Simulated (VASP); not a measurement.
# GeW (rocksalt type) (Fm-3m) in VASP: further runs, part 2 of 2

VASP 6.6.1.

## 3. Single point, PBE (12.57 Å³/atom)

This run uses another cell than the first one, of 12.57 Å³/atom.

INCAR

```
SYSTEM = GeW
ALGO = Normal
EDIFF = 1E-6
ENCUT = 500
GGA = PE
GGA_COMPAT = .False.
ISIF = 2
ISMEAR = -1
LASPH = .True.
LCHARG = .False.
LREAL = .False.
LWAVE = .False.
NBANDS = 21
NELM = 120
PREC = Accurate
SIGMA = 0.08
```

KPOINTS

```
k-points
0
Gamma
  14 14 14
  0 0 0
```

POSCAR

```
GeW
1.0
    0.0000000000      2.3248571088      2.3248571088
    2.3248571088      0.0000000000      2.3248571088
    2.3248571088      2.3248571088      0.0000000000
W Ge
1 1
Direct
    0.0000000000      0.0000000000      0.0000000000
    0.5000000000      0.5000000000      0.5000000000
```

Potentials or basis: VASP PAW PBE potentials, release 64 (W_sv, Ge_d).

Launch:

```bash
> cat potpaw_PBE.64/W_sv/POTCAR potpaw_PBE.64/Ge_d/POTCAR > POTCAR
> mpirun -np 1 vasp_std > vasp.out
```

OUTCAR:

```text
SYSTEM = GeW
   EDIFF = 1E-6
   ENCUT = 500
   GGA = PE
   ISIF = 2
   ISMEAR = -1
   LASPH = .True.
   LREAL = .False.
   NELM = 120
   PREC = Accurate

 ion  position               nearest neighbor table
   1  0.000  0.000  0.000-   2 2.32   2 2.32   2 2.32   2 2.32   2 2.32   2 2.32
   2  0.500  0.500  0.500-   1 2.32   1 2.32   1 2.32   1 2.32   1 2.32   1 2.32

  LATTYP: Found a face centered cubic cell.
 ALAT       =     4.6497142176

  Lattice vectors:

 A1 = (   0.0000000000,   2.3248571088,   2.3248571088)
 A2 = (   2.3248571088,   0.0000000000,   2.3248571088)
 A3 = (   2.3248571088,   2.3248571088,   0.0000000000)

Analysis of symmetry for initial positions (statically):
=====================================================================
 Subroutine PRICEL returns:
 Original cell was already a primitive cell.

 Routine SETGRP: Setting up the symmetry group for a
 face centered cubic supercell.

 Subroutine GETGRP returns: Found 48 space group operations
 (whereof 48 operations were pure point group operations)
 out of a pool of 48 trial point group operations.

The static configuration has the point symmetry O_h .

[... 156 lines left out ...]

  energy without entropy =      -13.37802649  energy(sigma->0) =      -13.39400707

 E-fermi :  13.6613     XC(G=0): -14.1875

 val. band max:       13.6562494836   @ k =  -0.2143   0.1429   0.0000
 cond. band min:      13.6622508193   @ k =  -0.3571   0.2857   0.0714
 fundamental gap:      0.0060013357
 Fermi energy:        13.6612590371

 k-point     1 :       0.0000    0.0000    0.0000
  band No.  band energies     occupation
      1     -60.5995      2.00000
      2     -24.9547      2.00000
      3     -24.9547      2.00000
      4     -24.9547      2.00000
      5     -11.6158      2.00000
      6     -11.6158      2.00000
[... 565 lines left out ...]
     20      25.3385      0.00000
     21      27.1284      0.00000

 [... further k-points ...]

------------------------ aborting loop because EDIFF is reached ----------------------------------------

  FORCE on cell =-STRESS in cart. coord.  units (eV):
  Direction    XX          YY          ZZ          XY          YZ          ZX
  --------------------------------------------------------------------------------------
  -------------------------------------------------------------------------------------
  Total       16.7629180     16.7629180     16.7629180      0.0000000      0.0000000      0.0000000
  in kB     1068.6645724   1068.6645724   1068.6645724      0.0000000      0.0000000      0.0000000
  external PRESSURE =    1068.6645724 kB  Pullay stress =       0.0000000 kB

 VOLUME and BASIS-vectors are now :
 -----------------------------------------------------------------------------
  energy-cutoff  :      500.00
  volume of cell :       25.13
      direct lattice vectors                 reciprocal lattice vectors
     0.000000000  2.324857109  2.324857109    -0.215066981  0.215066981  0.215066981
     2.324857109  0.000000000  2.324857109     0.215066981 -0.215066981  0.215066981
     2.324857109  2.324857109  0.000000000     0.215066981  0.215066981 -0.215066981

 POSITION                                       TOTAL-FORCE (eV/Angst)
 -----------------------------------------------------------------------------------
      0.00000      0.00000      0.00000         0.000000      0.000000      0.000000
      2.32486      2.32486      2.32486         0.000000     -0.000000      0.000000
 -----------------------------------------------------------------------------------
    total drift:                                0.000000     -0.000000      0.000000

  FREE ENERGIE OF THE ION-ELECTRON SYSTEM (eV)
  ---------------------------------------------------
  free  energy   TOTEN  =       -13.4099876464 eV

  energy  without entropy=      -13.3780264902  energy(sigma->0) =      -13.39400707
```

OSZICAR:

```text
N       E                     dE             d eps       ncg     rms          rms(c)
DAV:   1     0.203175728234E+03    0.20318E+03   -0.13496E+04  5276   0.316E+03
DAV:   2     0.232814054444E+01   -0.20085E+03   -0.19327E+03  4491   0.580E+02
DAV:   3    -0.138546385529E+02   -0.16183E+02   -0.15930E+02  4938   0.114E+02
DAV:   4    -0.141099833511E+02   -0.25534E+00   -0.25503E+00  4863   0.149E+01
DAV:   5    -0.141127403643E+02   -0.27570E-02   -0.27569E-02  4994   0.175E+00    0.308E+01
DAV:   6    -0.135048528810E+02    0.60789E+00   -0.10289E+00  5756   0.111E+01    0.127E+01
DAV:   7    -0.134218781039E+02    0.82975E-01   -0.97562E-02  5493   0.356E+00    0.340E+00
DAV:   8    -0.134102299819E+02    0.11648E-01   -0.11342E-02  5078   0.187E+00    0.139E-01
DAV:   9    -0.134099869854E+02    0.24300E-03   -0.12903E-03  5165   0.773E-01    0.642E-02
DAV:  10    -0.134099958247E+02   -0.88392E-05   -0.96140E-05  4915   0.115E-01    0.335E-02
DAV:  11    -0.134099875526E+02    0.82721E-05   -0.14565E-05  5790   0.593E-02    0.496E-03
DAV:  12    -0.134099876464E+02   -0.93818E-07   -0.41487E-07  2959   0.128E-02
   1 F= -.13409988E+02 E0= -.13394007E+02  d E =-.319612E-01
```

Run time: 27 s. Hardware: 1 thread of Intel Xeon 8481C, shared host; peak memory 0.18 GiB.

What came out:

| Property | Result |
| --- | --- |
| Free energy | -13.4100 eV |
| Pressure | 106.9 GPa |
| Band gap on the k mesh | zero (bands 14 and 15 overlap by 2.97 eV) |

Caveat: the cell stands under pressure; spin-orbit coupling is left out, which moves the levels of the heavy elements.

## 4. Single point, PBE

INCAR

```
PREC = Accurate ; ENCUT = 500
EDIFF = 1E-6 ; ISMEAR = -1
SIGMA = 0.08 ; LREAL = F
LASPH = T ; NELM = 120
ALGO = Normal ; ISIF = 2
LWAVE = F ; LCHARG = F
GGA = PE ; NBANDS = 21
GGA_COMPAT = F
```

KPOINTS

```
regular mesh
0
Gamma
  14 14 14
```

POSCAR

```
GeW
1.0
    0.0000000000      2.3187458654      2.3187458654
    2.3187458654      0.0000000000      2.3187458654
    2.3187458654      2.3187458654      0.0000000000
W Ge
1 1
Direct
    0.0000000000      0.0000000000      0.0000000000
    0.5000000000      0.5000000000      0.5000000000
```

Launch:

```bash
> cat potpaw_PBE.64/W_sv/POTCAR potpaw_PBE.64/Ge_d/POTCAR > POTCAR
> mpirun -np 1 vasp_std > vasp.out
```

Run time: 53 s. Hardware: 1 thread of Intel Xeon 8481C, shared host; peak memory 0.18 GiB.

Results (log left out):

```
Free energy            : -13.2751 eV
Pressure               : 111.5 GPa
Band gap on the k mesh : zero (bands 14 and 15 overlap by 3.00 eV)
```

Levels at points of the mesh, in eV from the Fermi level:
```
           k point  band 10  band 11  band 12  band 13  band 14  band 15  band 16  band 17  band 18  band 19
(0.00, 0.00, 0.00)   -15.05    -2.74    -2.74    -2.74    -1.28    -1.28     3.14     3.14     3.14     7.51
(0.50, 0.00, 0.00)    -9.42    -9.39    -5.42    -5.42     0.62     0.62     2.16     4.96     9.01     9.01
(0.50, 0.50, 0.00)   -11.82    -5.41    -5.27    -0.36    -0.36     0.29     1.74     1.74     3.22     9.85
```

Caveat: the cell stands under pressure; spin-orbit coupling is left out, which moves the levels of the heavy elements.
